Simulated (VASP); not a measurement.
## BeSe: elastic constants with r2SCAN

The system is BeSe.

```
CELL_PARAMETERS angstrom
0.00000 2.56045 2.56045
2.56045 0.00000 2.56045
2.56045 2.56045 0.00000
ATOMIC_POSITIONS crystal
Be 0.00000 0.00000 0.00000
Se 0.75000 0.75000 0.75000
```

```json
{"Program": "VASP 6.6.1", "Task": "elastic constants", "Functional": "r2SCAN", "Potentials or basis": "VASP PAW PBE potentials, release 64 (Be, Se)", "Cutoff": "660 eV", "k mesh": "8 × 8 × 8", "Occupations": "gaussian, width 0.01 eV", "Spin": "no spin polarisation", "Dipole correction": "no", "Ions in elastic constants": "relaxed", "Further INCAR settings": "ALGO = Normal; EDIFF = 1e-08; NBANDS = 11; IBRION = 6; POTIM = 0.015; NSW = 1; ISIF = 3"}
```

- Elastic constants C11, C12, C44: 144, 61, 74 GPa
- Voigt bulk modulus: 89 GPa
- Highest phonon frequency at Γ, LO-TO splitting left out: 512 cm⁻¹

Phonon frequencies in cm⁻¹ (negative: imaginary):
| q point | frequencies |
| --- | --- |
| (0.000, 0.000, 0.000) | 0 0 0 512 512 512 |

Elastic tensor in Voigt notation (GPa, in the Cartesian axes of the cell as first typed):
```
144  61  61   0   0   0
 61 144  61   0   0   0
 61  61 144   0   0   0
  0   0   0  74   0   0
  0   0   0   0  74   0
  0   0   0   0   0  74
```

Clamped-ion elastic tensor (GPa):
```
144  61  61   0   0   0
 61 144  61   0   0   0
 61  61 144   0   0   0
  0   0   0  86   0   0
  0   0   0   0  86   0
  0   0   0   0   0  86
```

Run time: 53 min on 1 thread of Intel(R) Xeon(R) Platinum 8259CL CPU @ 2.50GHz (Skylake/Cascade Lake), with other jobs on the host, peak memory 0.29 GiB.

Note on the elastic constants: the cell is under a pressure of 2.3 GPa, the mean of the first three numbers on OUTCAR's first "in kB" line. VASP's IBRION = 6 tables leave the pressure out of the nine constants of the upper-left block (C11, C12, …, C33). This is a convention, and it matters only for a stressed cell: the moduli and the test of stability need the slopes of stress against strain, which include it. So 2.3 GPa was added to those nine, and the others, such as C44, are unchanged. That makes C11 144 GPa in place of 142, and the Voigt bulk modulus 89 GPa in place of 86.

Caveat: the cell is under stress, which shifts elastic constants; the PAW data sets were made with another functional, which shifts forces and pressure a little.
